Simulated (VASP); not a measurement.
Input of a VASP 6.6.1 run:

INCAR

```
SYSTEM = Al5Co3Ru2
PREC     = Accurate       ! precision mode
ENCUT    = 600            ! plane-wave cutoff, eV
EDIFF    = 1E-6           ! SCF threshold, eV
ISMEAR   = 0              ! smearing method
SIGMA    = 0.2            ! smearing width, eV
LREAL    = .FALSE.        ! projectors in reciprocal space
LASPH    = .TRUE.         ! aspherical terms in the spheres
NELM     = 120            ! most SCF steps
ALGO     = Normal         ! electronic algorithm
ISIF     = 2              ! what is computed and relaxed
LWAVE    = .FALSE.        ! write WAVECAR
LCHARG   = .FALSE.        ! write CHGCAR
GGA      = PE             ! functional
NBANDS   = 46             ! bands
GGA_COMPAT= .FALSE.
```

The input KPOINTS:

```
Automatic mesh
0
G
  8 8 2
  0 0 0
```

Contents of POSCAR:

```
Al5Co3Ru2
1.0
    2.9258916846      0.0004502079     -0.0001375570
    0.0004464254      2.9266048114     -0.0000777498
   -0.0009288895     -0.0006478694     14.5582783579
Al Co Ru
5 3 2
Direct
   -0.0000008968     -0.0001334466      0.5977734648
   -0.0000465300     -0.0000586627      0.8050104257
    0.0000287764      0.0000885011     -0.0000029597
    0.0000218811      1.0000825398      0.1949919097
    1.0000518547     -0.0000208800      0.4022258298
    0.4999314068      0.5001320472      0.9044610372
    0.4999985448      0.5001381220      0.0955334640
    0.5000336550      0.4998321182      0.5000008215
    0.4999471015      0.4999024311      0.7017276289
    0.5000342064      0.5000372299      0.2982783782
```

Potentials or basis: VASP PAW PBE potentials, release 64 (Al, Co, Ru_pv).

The run is started by

```console
$ cat potpaw_PBE.64/Al/POTCAR potpaw_PBE.64/Co/POTCAR potpaw_PBE.64/Ru_pv/POTCAR > POTCAR
$ mpirun -np 1 vasp_std > vasp.out
```

**Question.** What does it give for the largest force?

**Answer.** 0.018 eV/Å.

**Question.** What does it give for the band gap on the k mesh?

**Answer.** Zero (bands 35 and 36 overlap by 1.79 eV).

**Question.** What does it give for the pressure?

**Answer.** 0.1 GPa.

Forces on the atoms (eV/Å):
```
Al  -0.001  0.000 -0.017
Al   0.000  0.001  0.014
Al  -0.001  0.001  0.000
Al   0.000  0.000 -0.014
Al   0.000  0.000  0.018
Co   0.001 -0.002  0.008
Co   0.001 -0.001 -0.007
Co   0.000  0.002  0.000
Ru   0.001  0.000  0.006
Ru   0.000  0.000 -0.007
```

Caveat: the run has no spin polarisation. Spin polarisation is off, so any magnetic state and its effect on volume and gap are missing.

Cost: the PBE single point behind this (10 atoms in its input) needed 17 min on one MPI rank of virtual AMD Turin. The host was shared, so the time is rough.
